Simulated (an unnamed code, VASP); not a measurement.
One calculation of ZnCu4, two programs

```
CELL_PARAMETERS angstrom
2.55899 0.00000 0.00000
-1.27950 2.21615 0.00000
0.00000 0.00000 24.44230
ATOMIC_POSITIONS crystal
Zn 0.00000 0.00000 0.32843
Cu 0.33333 0.66667 0.41384
Cu 0.00000 0.00000 0.50000
Cu 0.33333 0.66667 0.58616
Cu 0.00000 0.00000 0.67157
```

Alike in both runs: task single point; functional PBE; k mesh 15 × 15 × 1; occupations fermi-dirac, width 0.08 eV; no spin polarisation.

```csv
,VASP,unnamed code
version,VASP 6.6.1,unnamed code
potentials or method,"VASP PAW PBE potentials, release 64 (Zn, Cu), cutoff 520 eV","all-electron LAPW, scalar-relativistic"
```

|  | VASP | unnamed code | unnamed code less VASP |
| --- | --- | --- | --- |
| rms of the force components (eV/Å) | 0.221 | 0.214 | -0.0072 |

Atom by atom the forces differ by 0.010 eV/Å (rms over components). The unnamed code ran all-electron here, and VASP with PAW potentials.

How long it took:

- unnamed code: 24 s of wall time on 2 threads of an AMD EPYC 9R45 (Zen 5), started by `dft run input.yaml --threads 2 --pin off --max-ram 4096MiB --backend cpu --events-out ev --progress --plain --runs-dir out`.

Each run was timed once on a shared host, so it is rough. A time includes anything else that the run computed. The unnamed code was a development build. These times show the scale of the cost.
